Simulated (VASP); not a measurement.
Runs of VASP 6.6.1 on Ta3Ge. The structure is that of space group Pm-3m (No. 221), or close to it. The cells are those of the table. The cell was generated, and may not be a known phase.

```csv
task,cell,k mesh,gap on the mesh (eV),pressure (GPa),relaxed volume (Å³/atom)
single point,"a = 4.052 Å, 4 atoms",4 × 4 × 4,none,9.9,-
relaxation of cell and atoms,"relaxed from a = 4.117 Å, 4 atoms",12 × 12 × 12,none,0.1,17.38
single point,"a = 4.117 Å, 4 atoms",4 × 4 × 4,none,0.1,-
single point,"a = 4.111 Å, 4 atoms",12 × 12 × 12,none,0.1,-
relaxation of cell and atoms,"relaxed from a = 4.052 Å, 4 atoms",4 × 4 × 4,none,-0.3,(a)
```

Alike in all rows: level PBE; potentials or basis VASP PAW PBE potentials, release 64 (Ta_pv, Ge_d); no spin polarisation; cutoff (eV) 500; smearing gaussian 0.1 eV.

Question: Fill in the values left out.

Answer: (a) 17.47.

Caveats: some runs use coarse meshes; spin-orbit coupling is left out, which moves the levels of the heavy elements.

A k mesh can miss the band edges, and the runs leave out spin-orbit coupling on Ge, Ta.

A gap of «none» marks levels without a gap at the run's occupations.

Wall time of the runs with 4 atoms in the input: PBE single point (3 runs), 9.2 to 59 s each; PBE cell relaxation (2 runs), 28 s to 2.7 min each. They ran on one MPI rank of Intel Xeon 6975P-C (Granite Rapids). Launch command: `mpirun -np 1 vasp_std > vasp.out`. The times give a sense of scale, and aren't a controlled comparison. The hosts were shared with other jobs.
